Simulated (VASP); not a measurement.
**Cu3HS: single point with PBE**

Cu3HS:

```
CELL_PARAMETERS angstrom
3.77028 0.00000 0.00000
0.00000 3.77028 0.00000
0.00000 0.00000 3.77028
ATOMIC_POSITIONS crystal
S 0.00000 0.00000 0.00000
H 0.50000 0.50000 0.50000
Cu 0.50000 0.50000 0.00000
Cu 0.50000 0.00000 0.50000
Cu 0.00000 0.50000 0.50000
```

| Item | Value |
| --- | --- |
| Program | VASP 6.6.1 |
| Task | single point |
| Functional | PBE |
| Potentials or basis | VASP PAW PBE potentials, release 64 (S, H, Cu) |
| Cutoff | 600 eV |
| k mesh | 4 × 4 × 4 |
| Occupations | gaussian, width 0.05 eV |
| Spin | no spin polarisation |
| Dipole correction | no |
| Further INCAR settings | ALGO = Normal; EDIFF = 1e-06; NBANDS = 28 |

```yaml
Pressure: 4.3 GPa
Band_gap_on_the_k_mesh: 0.49 eV (least direct gap 0.56 eV)
```

Levels at points of the mesh, in eV from the valence-band top:
```tsv
k point	band 18	band 19	band 20	band 21	band 22	band 23
(0.00, 0.00, 0.00)	-1.98	-1.98	-1.98	3.77	3.77	4.75
(0.50, 0.00, 0.00)	-1.18	-0.85	-0.85	0.58	3.04	3.04
(0.50, 0.50, 0.00)	-1.76	-1.76	0.00	2.23	4.12	4.23
(0.50, 0.50, 0.50)	-2.05	-2.05	-2.05	1.10	1.10	1.10
```

It took 24 s on 1 thread of Intel Xeon 8481C, with other jobs on the host, peak memory 0.17 GiB.

Caveat: the cell stands under pressure; semilocal functionals underestimate gaps, and a narrow one can read as zero. A k mesh can miss the band edges.
